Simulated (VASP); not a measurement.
Set up this calculation in VASP 6.6.1, as the native input.

```yaml
Task: single point
Functional: PBE
Potentials_or_basis: VASP PAW PBE potentials, release 64 (Ti_sv, Si, Mo_sv)
Cutoff: 500 eV
k_mesh: 4 × 4 × 2
Occupations: gaussian, width 0.2 eV
Spin: no spin polarisation
Dipole_correction: no
Further_INCAR_settings: ALGO = Normal; EDIFF = 1e-06; NBANDS = 35
```

The structure of TiSi6Mo lies in POSCAR:

```
TiSi6Mo
1.0
    4.1562791867      0.0000000000      0.0000000000
    0.0000000000      4.1562791867      0.0000000000
    0.0000000000      0.0000000000      6.5893345562
Ti Si Mo
1 6 1
Direct
    0.0000000000      0.0000000000      0.5000000000
    0.5000000000      0.5000000000      0.0000000000
    0.5000000000      0.5000000000      0.5000000000
    0.5000000000      0.0000000000      0.2405147844
    0.5000000000      0.0000000000      0.7594852156
    0.0000000000      0.5000000000      0.2405147844
    0.0000000000      0.5000000000      0.7594852156
    0.0000000000      0.0000000000      0.0000000000
```

The cell was generated, and may not be a known phase.

These files were run (other wordings do the same):

INCAR

```
PREC = Accurate
ENCUT = 500
EDIFF = 1E-6
ISMEAR = 0
SIGMA = 0.2
LREAL = F
LASPH = T
NELM = 120
ALGO = Normal
ISIF = 2
LWAVE = F
LCHARG = F
GGA = PE
NBANDS = 35
GGA_COMPAT = F
```

KPOINTS

```
regular mesh
0
Gamma
  4 4 2
```

Potentials or basis: VASP PAW PBE potentials, release 64 (Ti_sv, Si, Mo_sv).

Command:

```sh
$ cat potpaw_PBE.64/Ti_sv/POTCAR potpaw_PBE.64/Si/POTCAR potpaw_PBE.64/Mo_sv/POTCAR > POTCAR
$ mpirun -np 1 vasp_std > vasp.out
```

It gave:

The pressure is 0.1 GPa. The band gap on the k mesh is zero (bands 25 and 26 overlap by 0.95 eV).

Caveat: the k points lie up to 0.48 Å⁻¹ apart, too coarse for converged energies and pressures of a metal.

Wall time 50 s on 1 thread of AMD EPYC (Zen 3) (shared host), peak memory 0.18 GiB.
